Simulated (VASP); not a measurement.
# Cr: single point with r2SCAN

Crystal: Cr.

```xyz
1
Lattice="-1.4150 1.4150 1.4150 1.4150 -1.4150 1.4150 1.4150 1.4150 -1.4150" Properties=species:S:1:pos:R:3 pbc="T T T"
Cr    0.0000    0.0000    0.0000
```

```yaml
Program: VASP 6.6.1
Task: single point
Functional: r2SCAN
Potentials_or_basis: VASP PAW PBE potentials, release 64 (Cr_pv)
Cutoff: 550 eV
k_mesh: 4 × 4 × 4
Occupations: fermi-dirac, width 0.1 eV
Spin: no spin polarisation
Dipole_correction: no
Further_INCAR_settings: ALGO = Normal; EDIFF = 1e-06; NBANDS = 12
```

| Item | Value |
| --- | --- |
| Pressure | -1.1 GPa |
| Band gap on the k mesh | zero (bands 6 and 7 overlap by 3.58 eV) |

Levels at points of the mesh, in eV from the Fermi level:
```
           k point  band 3  band 4  band 5  band 6  band 7  band 8  band 9  band 10
(0.00, 0.00, 0.00)  -44.21   -8.57   -0.97   -0.97   -0.97    1.52    1.52     3.43
(0.50, 0.00, 0.00)  -44.22   -4.79   -2.66    0.92    1.43    1.89    3.03     3.37
(0.50, 0.50, 0.50)  -44.91   -4.52   -4.52    2.62    2.62    2.62    3.37    11.09
```

It took 23 s on 1 thread of Intel Xeon 8259CL, with other jobs on the host, peak memory 0.09 GiB.

Caveat: the k points lie up to 0.78 Å⁻¹ apart, too coarse for converged energies and pressures of a metal; the PAW data sets were made with another functional, which shifts forces and pressure a little; the run has no spin polarisation. Spin polarisation is off, so any magnetic state and its effect on volume and gap are missing.
